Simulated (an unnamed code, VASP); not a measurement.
# N: VASP beside the unnamed code

File POSCAR:

```
N
1.0
    3.4838415837      0.0000000000      0.0000000000
   -1.7419207918      3.0170953142      0.0000000000
    0.0000000000      0.0000000000      5.8900000000
N
2
Direct
    0.3333333333      0.6666666667      0.2500000000
    0.6666666667      0.3333333333      0.7500000000
```

The input INCAR.step1:

```
SYSTEM = N
  ALGO = Normal
  EDIFF = 1E-4
  ENCUT = 520
  GGA = PE
  ISMEAR = 0
  ISPIN = 2
  LASPH = .True.
  LCHARG = .False.
  LREAL = .False.
  LWAVE = .True.
  MAGMOM = 3.2 3.2
  NBANDS = 16
  NELM = 150
  PREC = Accurate
  SIGMA = 0.05
```

File INCAR.step2:

```
SYSTEM = N
  ALGO = Normal
  EDIFF = 1E-6
  ENCUT = 520
  ISIF = 2
  ISMEAR = 0
  ISPIN = 2
  ISTART = 1
  LASPH = .True.
  LCHARG = .False.
  LMIXTAU = .True.
  LORBIT = 11
  LREAL = .False.
  LWAVE = .False.
  MAGMOM = 3.2 3.2
  METAGGA = R2SCAN
  NBANDS = 16
  NELM = 150
  PREC = Accurate
  SIGMA = 0.05
```

The input KPOINTS:

```
k-points
0
Gamma
  6 6 4
  0 0 0
```

Input for the unnamed code:

```yaml
crystal:
  lattice:
    - [3.4838415837, 0.0, 0.0]
    - [-1.7419207918, 3.0170953142, 0.0]
    - [0.0, 0.0, 5.89]
  atoms:
    - { symbol: "N", position: [0.3333333333, 0.6666666667, 0.25], spin: 3.2 }
    - { symbol: "N", position: [0.6666666667, 0.3333333333, 0.75], spin: 3.2 }
basis:
  ecutwfc: 500
kpoints:
  mp_grid: { grid: [6, 6, 4] }
hamiltonian:
  xc: r2scan
scf:
  occupations: { method: gaussian, width: 0.05 }
output:
  forces: true
  stress: true
  eigenvalues: true
  populations: true
magnetization:
  spin_polarized: true
```

Change from the starting cell: strain -0.040 along x and y, +0.000 along z, atoms carried along.

Alike in both runs: task single point; functional r2SCAN; k mesh 6 × 6 × 4; occupations gaussian, width 0.05 eV; collinear spin.

|  | VASP | unnamed code |
| --- | --- | --- |
| version | VASP 6.6.1 | unnamed code |
| potentials or method | VASP PAW PBE potentials, release 64 (N) | scalar-relativistic, plane waves, PAW |
| plane-wave cutoff (eV) | 520 | 500 |
| valence electrons in the cell | 10 | 10 |

The unnamed code gave:

* gap on the k mesh at the Fermi level (eV): 3.64
* least direct gap on the mesh (eV): 3.64
* pressure (GPa): 0.6
* traceless stress, the component that is largest in VASP (GPa): -0.11
* net moment per atom (μB): 3.00
* size of the moment on the site where the two differ most (μB): 2.89

What did VASP give for the same quantities?

gap on the k mesh at the Fermi level (eV): 3.64; least direct gap on the mesh (eV): 3.64; pressure (GPa): 0.4; traceless stress, the component that is largest in VASP (GPa): -0.11; net moment per atom (μB): 3.00; size of the moment on the site where the two differ most (μB): 1.99.

VASP's potentials were made for PBE, not for r2SCAN. Site moments also hang on the region over which each program counts them. The unnamed code's warnings: stability check not made.

Time and hardware:

- unnamed code: 11 s of wall time on 1 thread of an Arm Neoverse V1, started by `dft run input.yaml --threads 1 --pin off --max-ram 2560MiB --backend cpu --events-out ev --progress --plain --runs-dir out`.

Each run was timed once on a host shared with other jobs, which can slow it. A run may also have computed things that aren't shown. The unnamed code was a development build.
